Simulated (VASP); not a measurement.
# Ti (P6_3/mmc) in VASP: single point with PBE

Aim: the single point of Ti with PBE.

Program: VASP 6.6.1. These are calculated values, not measurements. Logs are shortened: lines on timing, memory, paths and dates and some standing lists are left out, and cuts for length are marked.

### Step 1. The cell of the first run

Symmetry: P6_3/mmc, No. 194, hexagonal system. Conventional cell: a = 2.939 Å, b = 2.939 Å, c = 4.649 Å, α = 90.00°, β = 90.00°, γ = 120.00°. Ti (site symmetry -6m2) has 12 Ti at 2.88 to 2.94 Å within 3.8 Å.

### Step 2. Single point, PBE

INCAR

```
SYSTEM = Ti
ALGO = All ; EDIFF = 1E-6
ENCUT = 550 ; GGA = PE
GGA_COMPAT = .FALSE. ; ISEARCH = 1
ISIF = 2 ; ISMEAR = 0
KPAR = 4 ; LASPH = .TRUE.
LCHARG = .FALSE. ; LREAL = .FALSE.
LWAVE = .FALSE. ; NBANDS = 58
NELM = 300 ; PREC = Accurate
SIGMA = 0.1
```

KPOINTS

```
k-points
0
G
  8 8 10
  0 0 0
```

POSCAR

```
Ti
1.0
    5.8782432319      0.0000000000      0.0000000000
   -2.9391216160      5.0907079685      0.0000000000
    0.0000000000      0.0000000000      4.6488382741
Ti
8
Direct
    0.1666666667      0.3333333333      0.2500000000
    0.3333333333      0.1666666667      0.7500000000
    0.1666666667      0.8333333333      0.2500000000
    0.3333333333      0.6666666667      0.7500000000
    0.6666666667      0.3333333333      0.2500000000
    0.8333333333      0.1666666667      0.7500000000
    0.6666666667      0.8333333333      0.2500000000
    0.8333333333      0.6666666667      0.7500000000
```

Potentials or basis: VASP PAW PBE potentials, release 64 (Ti_sv).

Run with:

```console
$ cat potpaw_PBE.64/Ti_sv/POTCAR > POTCAR
$ mpirun -np 4 vasp_std > vasp.out
```

OUTCAR:

```text
SYSTEM = Ti
   EDIFF = 1E-6
   ENCUT = 550
   GGA = PE
   ISIF = 2
   ISMEAR = 0
   LASPH = .TRUE.
   LREAL = .FALSE.
   NELM = 300
   PREC = Accurate

 ion  position               nearest neighbor table
   1  0.167  0.333  0.250-   2 2.88   2 2.88   6 2.88   6 2.88   4 2.88   4 2.88
   2  0.333  0.167  0.750-   1 2.88   1 2.88   5 2.88   5 2.88   3 2.88   3 2.88
   3  0.167  0.833  0.250-   4 2.88   4 2.88   8 2.88   8 2.88   2 2.88   2 2.88
   4  0.333  0.667  0.750-   3 2.88   3 2.88   7 2.88   7 2.88   1 2.88   1 2.88
   5  0.667  0.333  0.250-   6 2.88   6 2.88   2 2.88   2 2.88   8 2.88   8 2.88
   6  0.833  0.167  0.750-   5 2.88   5 2.88   1 2.88   1 2.88   7 2.88   7 2.88
   7  0.667  0.833  0.250-   8 2.88   8 2.88   4 2.88   4 2.88   6 2.88   6 2.88
   8  0.833  0.667  0.750-   7 2.88   7 2.88   3 2.88   3 2.88   5 2.88   5 2.88

  LATTYP: Found a hexagonal cell.
 ALAT       =     5.8782432319
 C/A-ratio  =     0.7908550379

  Lattice vectors:

 A1 = (   5.8782432319,   0.0000000000,   0.0000000000)
 A2 = (  -2.9391216160,   5.0907079685,   0.0000000000)
 A3 = (   0.0000000000,   0.0000000000,   4.6488382741)

Analysis of symmetry for initial positions (statically):
=====================================================================
 Subroutine PRICEL returns following result:

  LATTYP: Found a hexagonal cell.
 ALAT       =     2.9391216159
 C/A-ratio  =     1.5817100759

  Lattice vectors:

 A1 = (   2.9391216159,   0.0000000000,   0.0000000000)
 A2 = (  -1.4695608080,   2.5453539843,   0.0000000000)
 A3 = (   0.0000000000,   0.0000000000,   4.6488382741)

   4 primitive cells build up your supercell.

 Routine SETGRP: Setting up the symmetry group for a
 hexagonal supercell.

 Subroutine GETGRP returns: Found 24 space group operations
 (whereof 12 operations were pure point group operations)
 out of a pool of 24 trial point group operations.

The static configuration has the point symmetry D_3d.
 The point group associated with its full space group is D_6h.

Analysis of symmetry for dynamics (positions and initial velocities):
=====================================================================
 Subroutine PRICEL returns following result:

  LATTYP: Found a hexagonal cell.
 ALAT       =     2.9391216159
 C/A-ratio  =     1.5817100759

  Lattice vectors:

 A1 = (   2.9391216159,   0.0000000000,   0.0000000000)
 A2 = (  -1.4695608080,   2.5453539843,   0.0000000000)
 A3 = (   0.0000000000,   0.0000000000,   4.6488382741)

   4 primitive cells build up your supercell.

 Routine SETGRP: Setting up the symmetry group for a
 hexagonal supercell.

 Subroutine GETGRP returns: Found 24 space group operations
 (whereof 12 operations were pure point group operations)
 out of a pool of 24 trial point group operations.

The dynamic configuration has the point symmetry D_3d.
 The point group associated with its full space group is D_6h.

 Subroutine INISYM returns: Found 24 space group operations
 (whereof 12 operations are pure point group operations),
 and found     4 'primitive' translations

----------------------------------------------------------------------------------------

                                     Primitive cell

  volume of cell :      34.7784

  direct lattice vectors                    reciprocal lattice vectors
     2.939121616  0.000000000  0.000000000     0.340237707  0.196436332  0.000000000
    -1.469560808  2.545353984  0.000000000     0.000000000  0.392872664  0.000000000
     0.000000000  0.000000000  4.648838274     0.000000000  0.000000000  0.215107505

  length of vectors
     2.939121616  2.939121616  4.648838274     0.392872664  0.392872664  0.215107505

  position of ions in fractional coordinates (direct lattice)
     0.333333333  0.666666667  0.250000000
     0.666666667  0.333333333  0.750000000

  ion indices of the primitive-cell ions
   primitive index   ion index
                 1           1
                 2           2

----------------------------------------------------------------------------------------

 KPOINTS: k-points

Automatic generation of k-mesh.
 Grid dimensions read from file:
 generate k-points for:    8    8   10

 Generating k-lattice:

  Cartesian coordinates                     Fractional coordinates (reciprocal lattice)
     0.021264857  0.012277271  0.000000000     0.125000000  0.000000000  0.000000000
     0.000000000  0.024554541  0.000000000     0.000000000  0.125000000  0.000000000
     0.000000000  0.000000000  0.021510750     0.000000000  0.000000000  0.100000000

  Length of vectors
     0.024554541  0.024554541  0.021510750

  Shift w.r.t. Gamma in fractional coordinates (k-lattice)
     0.000000000  0.000000000  0.000000000

 Subroutine IBZKPT returns following result:
 ===========================================

 Found     60 irreducible k-points:

 Following reciprocal coordinates:
            Coordinates               Weight
  0.000000  0.000000  0.000000      1.000000
  0.125000  0.000000  0.000000      6.000000
  0.250000  0.000000  0.000000      6.000000
  0.375000 -0.000000  0.000000      6.000000
  0.500000  0.000000  0.000000      3.000000
  0.125000  0.125000  0.000000      6.000000
[... 16 lines left out ...]
  0.250000  0.000000  0.200000     12.000000
  0.375000 -0.000000  0.200000     12.000000
 [... further k-points ...]
   k-points           NKPTS =     60   k-points in BZ     NKDIM =     60   number of bands    NBANDS=     58
   number of dos      NEDOS =    301   number of ions     NIONS =      8
   total plane-waves  NPLWV =  82944
   dimension x,y,z NGX =    48 NGY =   48 NGZ =   36
   dimension x,y,z NGXF=    96 NGYF=   96 NGZF=   72
   ions per type =               8
   NGX,Y,Z   is equivalent  to a cutoff of  13.58, 13.58, 12.87 a.u.
   NGXF,Y,Z  is equivalent  to a cutoff of  27.15, 27.15, 25.75 a.u.
 SYSTEM =  Ti
   PREC   = accura    normal or accurate (medium, high low for compatibility)
   ISTART =      0    job   : 0-new  1-cont  2-samecut
   ICHARG =      2    charge: 1-file 2-atom 10-const
   ISPIN  =      1    spin polarized calculation?
   LNONCOLLINEAR =      F non collinear calculations
   LSORBIT =      F    spin-orbit coupling
   LASPH  =      T    aspherical Exc in radial PAW
   ENCUT  =  550.0 eV  40.42 Ry    6.36 a.u.  11.24 11.24  8.89*2*pi/ulx,y,z
   NELM   =    300;   NELMIN=  2; NELMDL= -5     # of ELM steps
   EDIFF  = 0.1E-05   stopping-criterion for ELM
   LREAL  =      F    real-space projection
   EDIFFG = 0.1E-04   stopping-criterion for IOM
   NSW    =      0    number of steps for IOM
   IBRION =     -1    ionic relax: 0-MD 1-quasi-New 2-CG
   NFREE  =      0    steps in history (QN), initial steepest desc. (CG)
   ISIF   =      2    stress and relaxation
   ISYM   =      2    0-nonsym 1-usesym 2-fastsym
   POTIM  = 0.5000    time-step for ionic-motion
   TEBEG  =    0.0;   TEEND  =   0.0 temperature during run
   PSTRESS=    0.0 pullay stress
   NELECT =      96.0000    total number of electrons
   NUPDOWN=      -1.0000    fix difference up-down
   EMIN   =  10.00;   EMAX   =-10.00  energy-range for DOS
   EFERMI =   0.00;   METHOD = LEGACY
   ISMEAR =     0;   SIGMA  =   0.10  broadening in eV -4-tet -1-fermi 0-gaus
   EFERMI_NEDOS =   21; number of points for ismear=-14 and -15
   IALGO  =     58    algorithm
   IMIX   =      4    mixing-type and parameters
     AMIX     =   0.40;   BMIX     =  1.00
     AMIX_MAG =   1.60;   BMIX_MAG =  1.00
  volume/ion in A,a.u.               =      17.39       117.35
  Fermi-wavevector in a.u.,A,eV,Ry     =   1.446689  2.733846 28.475757  2.092909
  Thomas-Fermi vector in A             =   2.564729
   LORBIT       =      0    0 simple, 1 ext, 2 COOP (PROOUT), +10 PAW based schemes
   GGA     = PE    functional components
   LHFCALC =     F    Hartree Fock is set to
   AEXX    =    0.0000 exact exchange contribution
   IVDW    =     0    specifies the selected vdW correction
   LEPSILON=     F    determine dielectric tensor
   LRPA    =     F    only Hartree local field effects (RPA)
 non-spin polarized calculation
 Gauss-broadening in eV      SIGMA  =   0.10
  energy-cutoff  :      550.00
  volume of cell :      139.11
 maximum number of plane-waves:      4098
 NGX is ok and might be reduce to    48

 number of electron      96.0000008 magnetization

 Free energy of the ion-electron system (eV)
  ---------------------------------------------------
  ext. energy  EPLUGINS =         0.00000000
  ---------------------------------------------------
  free energy    TOTEN  =       -62.70713874 eV

  energy without entropy =      -62.66572244  energy(sigma->0) =      -62.68643059

 E-fermi :   8.3332     XC(G=0): -11.4917

 val. band max:        8.3309155490   @ k =   0.2500   0.1250   0.5000
 cond. band min:       8.3352261784   @ k =   0.3750  -0.0000   0.3000
 fundamental gap:      0.0043106295
 Fermi energy:         8.3332421079

 k-point     1 :       0.0000    0.0000    0.0000
  band No.  band energies     occupation
      1     -48.5397      2.00000
      2     -48.4231      2.00000
      3     -48.4231      2.00000
      4     -48.4231      2.00000
      5     -48.4030      2.00000
      6     -48.3787      2.00000
[... 50 lines left out ...]
     57       9.5079      0.00000
     58       9.5808      0.00000

 k-point     2 :       0.1250    0.0000    0.0000
  band No.  band energies     occupation
      1     -48.5359      2.00000
      2     -48.4292      2.00000
      3     -48.4232      2.00000
      4     -48.4232      2.00000
      5     -48.4015      2.00000
      6     -48.3786      2.00000
[... 50 lines left out ...]
     57       9.4936      0.00000
     58       9.5812      0.00000
[... 1279 lines left out ...]
     57       9.3933      0.00000
     58       9.5097      0.00000

 k-point    24 :       0.3750   -0.0000    0.2000
  band No.  band energies     occupation
      1     -48.4969      2.00000
      2     -48.4570      2.00000
      3     -48.4192      2.00000
      4     -48.4192      2.00000
      5     -48.4027      2.00000
      6     -48.3886      2.00000
[... 50 lines left out ...]
     57       9.3598      0.00000
     58       9.4591      0.00000

 [... further k-points ...]

------------------------ aborting loop because EDIFF is reached ----------------------------------------

  FORCE on cell =-STRESS in cart. coord.  units (eV):
  Direction    XX          YY          ZZ          XY          YZ          ZX
  --------------------------------------------------------------------------------------
  -------------------------------------------------------------------------------------
  Total       -0.2081682     -0.2081682     -0.2539404      0.0000000     -0.0000000      0.0000000
  in kB       -2.3974785     -2.3974785     -2.9246384      0.0000000     -0.0000000      0.0000000
  external PRESSURE =      -2.5731985 kB  Pullay stress =       0.0000000 kB

 VOLUME and BASIS-vectors are now :
 -----------------------------------------------------------------------------
  energy-cutoff  :      550.00
  volume of cell :      139.11
      direct lattice vectors                 reciprocal lattice vectors
     5.878243232  0.000000000  0.000000000     0.170118854  0.098218166  0.000000000
    -2.939121616  5.090707969  0.000000000     0.000000000  0.196436332  0.000000000
     0.000000000  0.000000000  4.648838274     0.000000000  0.000000000  0.215107505

 POSITION                                       TOTAL-FORCE (eV/Angst)
 -----------------------------------------------------------------------------------
      0.00000      1.69690      1.16221         0.000000      0.000000      0.000000
      1.46956      0.84845      3.48663         0.000000     -0.000000     -0.000000
     -1.46956      4.24226      1.16221        -0.000000      0.000000      0.000000
     -0.00000      3.39381      3.48663         0.000000     -0.000000     -0.000000
      2.93912      1.69690      1.16221        -0.000000      0.000000     -0.000000
      4.40868      0.84845      3.48663         0.000000     -0.000000     -0.000000
      1.46956      4.24226      1.16221        -0.000000      0.000000      0.000000
      2.93912      3.39381      3.48663         0.000000     -0.000000      0.000000
 -----------------------------------------------------------------------------------
    total drift:                               -0.000002      0.000001     -0.000001

  FREE ENERGIE OF THE ION-ELECTRON SYSTEM (eV)
  ---------------------------------------------------
  free  energy   TOTEN  =       -62.7071387365 eV

  energy  without entropy=      -62.6657234901  energy(sigma->0) =      -62.68643111
```

Run time: 4.3 min. Hardware: 4 MPI ranks of Intel Xeon 6975P-C (Granite Rapids), shared host; peak memory 0.94 GiB.

What came out:

```yaml
Free_energy: -62.7071 eV
Pressure: -0.3 GPa
Band_gap_on_the_k_mesh: zero (bands 48 and 49 overlap by 0.89 eV)
```

Levels at points of the mesh, in eV from the Fermi level:
```tsv
k point	band 45	band 46	band 47	band 48	band 49	band 50	band 51	band 52
(0.00, 0.00, 0.00)	-0.65	-0.65	0.46	0.46	0.47	0.62	0.62	0.62
(0.50, 0.00, 0.00)	-0.93	-0.93	-0.43	-0.43	0.15	0.15	0.67	0.67
(0.00, 0.00, 0.50)	-0.82	-0.82	0.08	0.08	0.67	0.67	0.67	0.67
(0.50, 0.00, 0.50)	-0.54	-0.54	-0.54	-0.54	-0.13	-0.13	-0.13	-0.13
```
